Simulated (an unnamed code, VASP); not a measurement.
**One calculation of MgO, two programs**

```
Mg O
1.0
     0.00000    2.11100    2.11100
     2.11100    0.00000    2.11100
     2.11100    2.11100    0.00000
Mg O
1 1
Direct
  0.00000 0.00000 0.00000
  0.50000 0.50000 0.50000
```

Alike in both runs: task single point; functional PBE; k mesh 8 × 8 × 8; occupations fermi-dirac, width 0.1 eV; no spin polarisation.

|  | VASP | unnamed code |
| --- | --- | --- |
| version | VASP 6.6.1 | unnamed code |
| potentials or method | VASP PAW PBE potentials, release 64 (Mg_sv, O) | PAW, plane waves, scalar-relativistic |
| plane-wave cutoff (eV) | 840 | 420 |
| valence electrons in the cell | 16 | 16 |

```tsv
	VASP	unnamed code	unnamed code less VASP
pressure (GPa)	3.6	3.5	-0.09
```

Cost of the runs:

- unnamed code: 0.39 s of wall time on 2 threads of an Arm Neoverse V1, started by `dft run input.yaml --threads 2 --pin off --max-ram 5120MiB --backend cpu --events-out ev --progress --plain --runs-dir out`.

Each run was timed once on a host shared with other jobs, which can slow it. A time includes anything else that the run computed. The unnamed code was a development build.
